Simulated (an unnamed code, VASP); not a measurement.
**TaN in VASP and in the unnamed code**

The input INCAR:

```
PREC     = Accurate       # precision mode
ENCUT    = 700            # plane-wave cutoff, eV
EDIFF    = 1E-6           # SCF threshold, eV
ISMEAR   = 0              # smearing method
SIGMA    = 0.15           # smearing width, eV
LREAL    = F              # projectors in reciprocal space
LASPH    = T              # aspherical terms in the spheres
NELM     = 120            # most SCF steps
ALGO     = Normal         # electronic algorithm
ISIF     = 2              # what is computed and relaxed
LWAVE    = F              # write WAVECAR
LCHARG   = F              # write CHGCAR
GGA      = PS             # functional
NBANDS   = 16             # bands
GGA_COMPAT= F
```

The input KPOINTS:

```
regular mesh
0
Gamma
  20 20 20
```

POSCAR

```
TaN
1.0
   -0.1720108077      2.0853488737      2.0853488737
    2.0853488737     -0.1720108077      2.0853488737
    2.0853488737      2.0853488737     -0.1720108077
Ta N
1 1
Direct
    0.5000000000      0.5000000000      0.5000000000
    0.0000000000      0.0000000000      0.0000000000
```

Input for the unnamed code:

```yaml
crystal:
  lattice:
    - [-0.1720108077, 2.0853488737, 2.0853488737]
    - [2.0853488737, -0.1720108077, 2.0853488737]
    - [2.0853488737, 2.0853488737, -0.1720108077]
  atoms:
    - { symbol: Ta, position: [0.5, 0.5, 0.5] }
    - { symbol: "N", position: [0.0, 0.0, 0.0] }
basis:
  ecutwfc: 520.0
kpoints:
  mp_grid: { grid: [20, 20, 20] }
hamiltonian:
  xc: pbesol
  pseudopotentials: { kind: paw, paw: { folder: soft_1 } }
scf:
  occupations: { method: gaussian, width: 0.15 }
output:
  forces: true
  stress: true
  eigenvalues: true
```

Alike in both runs: task single point; functional PBEsol; k mesh 20 × 20 × 20; occupations gaussian, width 0.15 eV; no spin polarisation.

|  | VASP | unnamed code |
| --- | --- | --- |
| version | VASP 6.6.1 | unnamed code |
| potentials or method | VASP PAW PBE potentials, release 64 (Ta_sv_GW, N) | scalar-relativistic, plane waves, PAW |
| plane-wave cutoff (eV) | 700 | 520 |
| valence electrons in the cell | 18 | 18 |

|  | VASP | unnamed code | unnamed code less VASP |
| --- | --- | --- | --- |
| gap on the k mesh at the Fermi level (eV) | none | none | - |
| pressure (GPa) | 11.0 | 10.6 | -0.35 |
| traceless stress, the component that is largest in VASP (GPa) | 7.15 | 7.21 | +0.062 |

VASP's potentials were made for PBE, not for PBEsol, and the unnamed code warns of the same on its side. A gap of «none» marks a metal or a gap that the smearing closes.

Spin-orbit coupling is off throughout.

Run times:

- unnamed code: 5.6 s of wall time on 1 thread of an AMD EPYC 9R45 (Zen 5), started by `dft run input.yaml --threads 1 --pin off --max-ram 2048MiB --backend cpu --events-out ev --progress --plain --runs-dir out`.

Each run was timed once on a host shared with other jobs, which can slow it. A time includes anything else that the run computed. The unnamed code was a development build.
